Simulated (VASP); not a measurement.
Write the native input for VASP 6.6.1 that does the following.

- Task: single point
- Functional: PBE
- Dispersion: D3(BJ)
- Potentials or basis: VASP PAW PBE potentials, release 64 (Al, N)
- Cutoff: 520 eV
- k mesh: 9 × 9 × 1
- Occupations: gaussian, width 0.05 eV
- Spin: no spin polarisation
- Dipole correction: yes
- Further INCAR settings: ALGO = Normal; EDIFF = 1e-06; NBANDS = 16; NELMDL = -8

The structure of AlN lies in POSCAR:

```
AlN
1.0
    3.1210850460      0.0000000000      0.0000000000
   -1.5605425230      2.7029389372      0.0000000000
    0.0000000000      0.0000000000     17.5000000000
Al N
2 2
Direct
    0.3333333333      0.6666666667      0.2571428571
    0.5000000000      0.6666666667      0.4868571429
    0.6666666667      0.3333333333      0.2571428571
    0.8333333333      0.3333333333      0.4868571429
```

This cell differs from its parent crystal: layers slid over each other.

These files were run (other wordings do the same):

INCAR

```
SYSTEM = AlN
PREC = Accurate
ENCUT = 520
EDIFF = 1E-6
ISMEAR = 0
SIGMA = 0.05
LREAL = .FALSE.
LASPH = .TRUE.
NELM = 120
ALGO = Normal
ISIF = 2
LWAVE = .FALSE.
LCHARG = .FALSE.
LDIPOL = .TRUE.
IDIPOL = 3
DIPOL = 0.5 0.5 0.372
GGA = PE
IVDW = 12
NBANDS = 16
GGA_COMPAT = .FALSE.
NELMDL = -8
```

KPOINTS

```
regular mesh
0
G
  9 9 1
  0 0 0
```

Potentials or basis: VASP PAW PBE potentials, release 64 (Al, N).

Command:

```bash
$ cat potpaw_PBE.64/Al/POTCAR potpaw_PBE.64/N/POTCAR > POTCAR
$ mpirun -np 1 vasp_std > vasp.out
```

Results of the run:

```json
{
  "Largest force": "0.068 eV/Å",
  "Band gap on the k mesh": "2.38 eV (least direct gap 3.22 eV)",
  "Dispersion energy per atom": "-0.123 eV"
}
```

Caveat: the cell differs from its parent crystal (layers slid over each other).

It took 44 s on 1 thread of Intel Xeon 8481C, on a shared host, peak memory 0.29 GiB.
